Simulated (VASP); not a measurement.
ScAl3: single point with PBE

Crystal: ScAl3.

```
CELL_PARAMETERS angstrom
4.10498 0.00000 0.00000
0.00000 4.10498 0.00000
0.00000 0.00000 4.10498
ATOMIC_POSITIONS crystal
Sc 0.00000 0.00000 0.00000
Al 0.50000 0.00000 0.50000
Al 0.00000 0.50000 0.50000
Al 0.50000 0.50000 0.00000
```

| Property | Result |
| --- | --- |
| Program | VASP 6.6.1 |
| Task | single point |
| Functional | PBE |
| Potentials or basis | VASP PAW PBE potentials, release 64 (Sc_sv, Al) |
| Cutoff | 500 eV |
| k mesh | 10 × 10 × 10 |
| Occupations | gaussian, width 0.1 eV |
| Spin | no spin polarisation |
| Dipole correction | no |
| Further INCAR settings | ALGO = Normal; EDIFF = 1e-06; NBANDS = 18 |

The pressure is 0.0 GPa and the band gap on the k mesh is zero (bands 10 and 11 overlap by 3.74 eV).

Levels at points of the mesh, in eV from the Fermi level:
```csv
k point,band 8,band 9,band 10,band 11,band 12,band 13
"(0.00, 0.00, 0.00)",-1.83,-1.83,-1.83,1.25,1.29,1.29
"(0.50, 0.00, 0.00)",-1.71,-1.46,0.78,0.97,0.97,1.34
"(0.50, 0.50, 0.00)",-4.34,-0.54,-0.54,1.18,1.35,2.05
"(0.50, 0.50, 0.50)",-4.45,-2.96,-2.96,-2.96,0.92,2.57
```

Wall time 71 s on 1 thread of Intel(R) Xeon(R) Processor (Emerald Rapids), on a shared host, peak memory 0.2 GiB.
